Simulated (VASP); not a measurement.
# SiB4Mo (F-43m) in VASP: single point with PBE

Aim: the single point of SiB4Mo with PBE.

Program: VASP 6.6.1. These are calculated values, not measurements. Logs are shortened: lines on timing, memory, paths and dates and some standing lists are left out, and cuts for length are marked.

**1. The cell of the first run**

The structure is cubic, space group F-43m (No. 216). Conventional cell: a = 7.156 Å, b = 7.156 Å, c = 7.156 Å, α = 90.00°, β = 90.00°, γ = 90.00°. Within 4.1 Å of Si (site symmetry -43m) lie 12 B at 3.09 Å and 4 Mo at 3.10 Å. Within 2.3 Å of B (site symmetry 3m) lie 3 B at 1.72 Å and 1 Mo at 2.05 Å. Within 2.7 Å of Mo (site symmetry -43m) lie 4 B at 2.05 Å.

The cell was generated, and may not be a known phase.

**2. Single point, PBE, collinear spin**

Contents of INCAR:

```
ALGO = Normal ; EDIFF = 1E-6
ENCUT = 500 ; GGA = PE
GGA_COMPAT = F ; ISIF = 2
ISMEAR = 0 ; ISPIN = 2
LASPH = T ; LCHARG = F
LMAXMIX = 4 ; LORBIT = 11
LREAL = F ; LWAVE = F
MAGMOM = 0 0 0 0 0 1 ; NBANDS = 28
NELM = 200 ; PREC = Accurate
SIGMA = 0.1
```

Contents of KPOINTS:

```
k-points
0
Gamma
  4 4 4
```

Contents of POSCAR:

```
SiB4Mo
1.0
    0.0000000000      3.5777863739      3.5777863739
    3.5777863739      0.0000000000      3.5777863739
    3.5777863739      3.5777863739      0.0000000000
Si B Mo
1 4 1
Direct
    0.7500000000      0.7500000000      0.7500000000
    0.1650854183      0.5047437450      0.1650854183
    0.1650854183      0.1650854183      0.1650854183
    0.5047437450      0.1650854183      0.1650854183
    0.1650854183      0.1650854183      0.5047437450
    0.0000000000      0.0000000000      0.0000000000
```

Potentials or basis: VASP PAW PBE potentials, release 64 (Si, B, Mo_sv).

Command:

```console
cat potpaw_PBE.64/Si/POTCAR potpaw_PBE.64/B/POTCAR potpaw_PBE.64/Mo_sv/POTCAR > POTCAR
mpirun -np 1 vasp_std > vasp.out
```

OUTCAR:

```text
EDIFF = 1E-6
   ENCUT = 500
   GGA = PE
   ISIF = 2
   ISMEAR = 0
   ISPIN = 2
   LASPH = T
   LORBIT = 11
   LREAL = F
   NELM = 200
   PREC = Accurate

 ion  position               nearest neighbor table
   1  0.750  0.750  0.750-   6 3.10   6 3.10   6 3.10   6 3.10
   2  0.165  0.505  0.165-   3 1.72   4 1.72   5 1.72   6 2.05
   3  0.165  0.165  0.165-   2 1.72   4 1.72   5 1.72   6 2.05
   4  0.505  0.165  0.165-   2 1.72   3 1.72   5 1.72   6 2.05
   5  0.165  0.165  0.505-   2 1.72   3 1.72   4 1.72   6 2.05
   6  0.000  0.000  0.000-   3 2.05   2 2.05   4 2.05   5 2.05   1 3.10   1 3.10   1 3.10   1 3.10

  LATTYP: Found a face centered cubic cell.
 ALAT       =     7.1555727478

  Lattice vectors:

 A1 = (   0.0000000000,   3.5777863739,   3.5777863739)
 A2 = (   3.5777863739,   0.0000000000,   3.5777863739)
 A3 = (   3.5777863739,   3.5777863739,   0.0000000000)

Analysis of symmetry for initial positions (statically):
=====================================================================
 Subroutine PRICEL returns:
 Original cell was already a primitive cell.

 Routine SETGRP: Setting up the symmetry group for a
 face centered cubic supercell.

 Subroutine GETGRP returns: Found 24 space group operations
 (whereof 24 operations were pure point group operations)
 out of a pool of 48 trial point group operations.

The static configuration has the point symmetry T_d .

Analysis of symmetry for dynamics (positions and initial velocities):
=====================================================================
 Subroutine PRICEL returns:
 Original cell was already a primitive cell.

 Routine SETGRP: Setting up the symmetry group for a
 face centered cubic supercell.

 Subroutine GETGRP returns: Found 24 space group operations
 (whereof 24 operations were pure point group operations)
 out of a pool of 48 trial point group operations.

The dynamic configuration has the point symmetry T_d .

Analysis of structural, dynamic, and magnetic symmetry:
=====================================================================
 Subroutine PRICEL returns:
 Original cell was already a primitive cell.

 Routine SETGRP: Setting up the symmetry group for a
 face centered cubic supercell.

 Subroutine GETGRP returns: Found 24 space group operations
 (whereof 24 operations were pure point group operations)
 out of a pool of 48 trial point group operations.

The overall configuration has the point symmetry T_d .

 Subroutine INISYM returns: Found 24 space group operations
[... 125 lines left out ...]
   NGX = 19   NGY = 19   NGZ = 19

 number of electron      30.0000000 magnetization       0.0012303

 number of electron      30.0000000 magnetization      -0.0000730

 Free energy of the ion-electron system (eV)
  ---------------------------------------------------
  ext. energy  EPLUGINS =         0.00000000
  ---------------------------------------------------
  free energy    TOTEN  =       -36.26922055 eV

  energy without entropy =      -36.25928742  energy(sigma->0) =      -36.26425398

 E-fermi :   3.8550     XC(G=0):  -9.6120

 val. band max:        3.6879549050   @ k =  -0.2500   0.5000   0.2500
 cond. band min:       3.9087388278   @ k =  -0.2500   0.2500   0.0000
 fundamental gap:      0.2207839228
 Fermi energy:         3.8549566800

 spin component 1

 k-point     1 :       0.0000    0.0000    0.0000
  band No.  band energies     occupation
      1     -56.3848      1.00000
      2     -30.5796      1.00000
      3     -30.5796      1.00000
      4     -30.5796      1.00000
      5      -8.9545      1.00000
      6      -3.6474      1.00000
[... 229 lines left out ...]
     26      12.9389      0.00000
     27      13.3790      0.00000
 Fermi energy:         3.8549566800

 spin component 2

 k-point     1 :       0.0000    0.0000    0.0000
  band No.  band energies     occupation
      1     -56.3850      1.00000
      2     -30.5797      1.00000
      3     -30.5797      1.00000
      4     -30.5797      1.00000
      5      -8.9545      1.00000
      6      -3.6474      1.00000
[... 229 lines left out ...]
     26      12.9389      0.00000
     27      13.3790      0.00000
 [bands above 27 left out]

------------------------ aborting loop because EDIFF is reached ----------------------------------------

  FORCE on cell =-STRESS in cart. coord.  units (eV):
  Direction    XX          YY          ZZ          XY          YZ          ZX
  --------------------------------------------------------------------------------------
  -------------------------------------------------------------------------------------
  Total        0.0473317      0.0473317      0.0473317     -0.0000000      0.0000000     -0.0000000
  in kB        0.8279224      0.8279224      0.8279224     -0.0000000      0.0000000     -0.0000000
  external PRESSURE =       0.8279224 kB  Pullay stress =       0.0000000 kB

 VOLUME and BASIS-vectors are now :
 -----------------------------------------------------------------------------
  energy-cutoff  :      500.00
  volume of cell :       91.60
      direct lattice vectors                 reciprocal lattice vectors
     0.000000000  3.577786374  3.577786374    -0.139751217  0.139751217  0.139751217
     3.577786374  0.000000000  3.577786374     0.139751217 -0.139751217  0.139751217
     3.577786374  3.577786374  0.000000000     0.139751217  0.139751217 -0.139751217

 POSITION                                       TOTAL-FORCE (eV/Angst)
 -----------------------------------------------------------------------------------
      5.36668      5.36668      5.36668        -0.000000     -0.000000     -0.000000
      2.39651      1.18128      2.39651         0.003750     -0.003750      0.003750
      1.18128      1.18128      1.18128        -0.003750     -0.003750     -0.003750
      1.18128      2.39651      2.39651        -0.003750      0.003750      0.003750
      2.39651      2.39651      1.18128         0.003750      0.003750     -0.003750
      0.00000      0.00000      0.00000        -0.000000     -0.000000     -0.000000
 -----------------------------------------------------------------------------------
    total drift:                               -0.000000     -0.000000     -0.000000

  FREE ENERGIE OF THE ION-ELECTRON SYSTEM (eV)
  ---------------------------------------------------
  free  energy   TOTEN  =       -36.2692205504 eV

  energy  without entropy=      -36.2592874172  energy(sigma->0) =      -36.26425398

 total charge

# of ion       s       p       d       tot
------------------------------------------
    1        0.950   0.473   0.000   1.423
    2        0.751   1.179   0.000   1.930
    3        0.751   1.179   0.000   1.930
    4        0.751   1.179   0.000   1.930
    5        0.751   1.179   0.000   1.930
    6        2.419   6.194   4.160  12.774
--------------------------------------------------
tot          6.375  11.382   4.160  21.917

 magnetization (x)

# of ion       s       p       d       tot
------------------------------------------
    1        0.000  -0.000   0.000  -0.000
    2        0.000   0.000   0.000   0.000
    3        0.000   0.000   0.000   0.000
    4        0.000   0.000   0.000   0.000
    5        0.000   0.000   0.000   0.000
    6       -0.000   0.000  -0.000  -0.000
--------------------------------------------------
tot          0.000   0.000  -0.000  -0.000
```

Run time: 67 s. Hardware: 1 thread of Intel Xeon (Emerald Rapids), shared host; peak memory 0.29 GiB.

Results:

```
Free energy                                           : -36.2692 eV
Pressure                                              : 0.1 GPa
Largest force                                         : 0.006 eV/Å
Band gap on the k mesh                                : zero (filled and empty bands overlap)
Net moment                                            : 0.00 μB per cell
Valence electrons inside the program's atomic spheres : Si 1.42; B 1.93; Mo 12.77
```

Forces on the atoms (eV/Å):
```
Si   0.000  0.000  0.000
B    0.004 -0.004  0.004
B   -0.004 -0.004 -0.004
B   -0.004  0.004  0.004
B    0.004  0.004 -0.004
Mo   0.000  0.000  0.000
```

Levels at points of the mesh, in eV from the Fermi level:
Spin up:
| k point | band 11 | band 12 | band 13 | band 14 | band 15 | band 16 | band 17 | band 18 | band 19 | band 20 |
| --- | --- | --- | --- | --- | --- | --- | --- | --- | --- | --- |
| (0.00, 0.00, 0.00) | -2.00 | -1.69 | -1.03 | -1.03 | -1.03 | 0.61 | 0.61 | 0.61 | 3.06 | 3.06 |
| (0.50, 0.00, 0.00) | -2.26 | -2.26 | -2.20 | -1.83 | -1.83 | 0.85 | 0.85 | 2.39 | 3.77 | 3.77 |
| (0.50, 0.50, 0.00) | -2.59 | -2.32 | -2.32 | -0.54 | 0.87 | 0.96 | 0.96 | 1.23 | 1.44 | 2.79 |
Spin down:
```
           k point  band 13  band 14  band 15  band 16  band 17  band 18
(0.00, 0.00, 0.00)    -1.03    -1.03    -1.03     0.61     0.61     0.61
(0.50, 0.00, 0.00)    -2.20    -1.83    -1.83     0.85     0.85     2.39
(0.50, 0.50, 0.00)    -2.32    -0.54     0.87     0.96     0.96     1.23
```

Caveat: the k points lie up to 0.38 Å⁻¹ apart, too coarse for converged energies and pressures of a metal.

The gap in the log of VASP goes by the Fermi energy; the results here count the filled bands.